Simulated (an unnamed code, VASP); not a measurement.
## BaGePt: VASP beside the unnamed code

```xyz
12
Lattice="6.8369 0.0000 0.0000 0.0000 6.8369 0.0000 0.0000 0.0000 6.8369" Properties=species:S:1:pos:R:3 pbc="T T T"
Ba    0.9447    0.9447    0.9447
Ba    2.4737    5.8922    4.3631
Ba    4.3631    2.4737    5.8922
Ba    5.8922    4.3631    2.4737
Ge    5.7698    5.7698    5.7698
Ge    4.4855    1.0671    2.3514
Ge    2.3514    4.4855    1.0671
Ge    1.0671    2.3514    4.4855
Pt    2.7907    2.7907    2.7907
Pt    0.6278    4.0462    6.2091
Pt    6.2091    0.6278    4.0462
Pt    4.0462    6.2091    0.6278
```

Alike in both runs: functional r2SCAN; k mesh 5 × 5 × 5; occupations fermi-dirac, width 0.1 eV; no spin polarisation.

The unnamed code relaxed the structure, and its values are those at the end. VASP's run is a single point on that final structure, the one shown.

```csv
,VASP,unnamed code
version,VASP 6.6.1,unnamed code
potentials or method,"VASP PAW PBE potentials, release 64 (Ba_sv, Ge_d, Pt)",PAW plane waves
plane-wave cutoff (eV),520,500
valence electrons in the cell,136,168
```

The unnamed code gave:

```
pressure (GPa)                     : -1.4
rms of the force components (eV/Å) : 0.004
```

**Question.** Estimate VASP's values.

**Answer.** Pressure (GPa): -0.9; rms of the force components (eV/Å): 0.025.

VASP's potentials were made for PBE, not for r2SCAN. The functional is the same, so the differences come from potentials, cutoffs and numerics. VASP's potentials hold 136 valence electrons a cell and the unnamed code's 168, so a difference there can come from the potentials and not from the codes. The unnamed code's warnings: stress scf threshold loose.

Spin-orbit coupling is off throughout.

Time and hardware:

|  | VASP | unnamed code |
| --- | --- | --- |
| wall time | not given | 74 s |
| run on | 1 core | 4 threads |
| processor | Intel Xeon 6975P-C (Granite Rapids) | Intel Xeon Platinum 8375C (Ice Lake) |
| launch command | `mpirun -np 1 vasp_std > vasp.out` | `dft run input.yaml --threads 4 --pin off --max-ram 10240MiB --backend cpu --events-out ev --progress --plain --runs-dir out` |

Each time is that of a single run on a host shared with other jobs, which can slow it. The unnamed code's time covers its whole relaxation, of 2 steps. The unnamed code was a development build. These times show the scale of the cost.
